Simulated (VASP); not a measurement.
## Si16C15 (a cell with a defect): single point with PBE

System: Si16C15 (a cell with a defect).

```
CELL_PARAMETERS angstrom
-4.37971 4.37971 -4.37971
4.37971 4.37971 4.37971
4.37971 -4.37971 -4.37971
ATOMIC_POSITIONS crystal
Si 0.00068 0.99816 0.73907
Si 0.99898 0.24433 0.49642
Si 0.99897 0.49638 0.24435
Si 0.00045 0.73779 0.99797
Si 0.24418 0.99800 0.49603
Si 0.25856 0.25594 0.25575
Si 0.24417 0.49602 0.99795
Si 0.24834 0.75097 0.75091
Si 0.49529 0.99801 0.24477
Si 0.49533 0.24479 0.99795
Si 0.50020 0.49921 0.74558
Si 0.50033 0.74570 0.49925
Si 0.67182 0.99783 0.99785
Si 0.75251 0.24999 0.75142
Si 0.74598 0.49982 0.49978
Si 0.75249 0.75148 0.25015
C 0.49697 0.24744 0.24739
C 0.99889 0.24759 0.75110
C 0.99622 0.49638 0.49638
C 0.99883 0.75109 0.24764
C 0.24755 0.99794 0.74843
C 0.24551 0.24463 0.49397
C 0.24560 0.49417 0.24467
C 0.24759 0.74845 0.99790
C 0.49779 0.99792 0.49936
C 0.49780 0.49941 0.99790
C 0.49364 0.74090 0.74087
C 0.75068 0.99785 0.25482
C 0.75074 0.25477 0.99784
C 0.74912 0.50145 0.74826
C 0.74935 0.74849 0.50172
```

```json
{
 "Program": "VASP 6.6.1",
 "Task": "single point",
 "Functional": "PBE",
 "Potentials or basis": "VASP PAW PBE potentials, release 64 (Si, C)",
 "Cutoff": "520 eV",
 "k mesh": "1 × 1 × 1",
 "Occupations": "fermi-dirac, width 0.01 eV",
 "Spin": "no spin polarisation",
 "Dipole correction": "no",
 "Further INCAR settings": "LREAL = Auto; ALGO = Normal; EDIFF = 1e-06; NBANDS = 83"
}
```

| Item | Value |
| --- | --- |
| Pressure | 1.8 GPa |
| Largest force | 0.019 eV/Å |

Forces on the atoms (eV/Å):
```
Si  -0.010  0.008  0.008
Si  -0.008 -0.010  0.005
Si  -0.004 -0.003  0.010
Si  -0.007 -0.005 -0.010
Si   0.002 -0.006  0.004
Si   0.011  0.006 -0.011
Si   0.000  0.000  0.005
Si   0.010  0.007 -0.007
Si  -0.015  0.003 -0.001
Si  -0.014 -0.005 -0.002
Si   0.002  0.004  0.007
Si   0.006 -0.008 -0.005
Si   0.011 -0.008  0.007
Si   0.005 -0.005  0.002
Si   0.005 -0.001  0.003
Si   0.003  0.003  0.004
C   -0.001  0.004  0.000
C    0.012  0.011  0.012
C    0.007  0.005 -0.007
C    0.008 -0.012 -0.011
C    0.002  0.000 -0.004
C    0.008 -0.004 -0.014
C    0.007  0.014  0.005
C    0.001  0.005  0.004
C   -0.004 -0.001  0.001
C   -0.004 -0.002 -0.002
C   -0.015  0.003 -0.005
C   -0.002  0.009  0.000
C   -0.001  0.001 -0.010
C   -0.008 -0.009  0.005
C   -0.007 -0.004  0.006
```

Stress tensor (GPa, compression positive):
```
 1.77 -1.59  1.64
-1.59  1.77 -1.56
 1.64 -1.56  1.77
```

Levels at points of the mesh, in eV from the Fermi level:
```csv
k point,band 58,band 59,band 60,band 61,band 62,band 63,band 64,band 65,band 66,band 67
"(0.00, 0.00, 0.00)",-2.37,-1.78,-1.78,-1.76,-0.28,0.26,0.26,1.41,1.42,2.03
```

Run time: 54 s on 1 thread of Intel Xeon 8481C, on a shared host, peak memory 0.38 GiB.

Caveat: the k points lie up to 1.01 Å⁻¹ apart, too coarse for converged energies, forces and pressures.
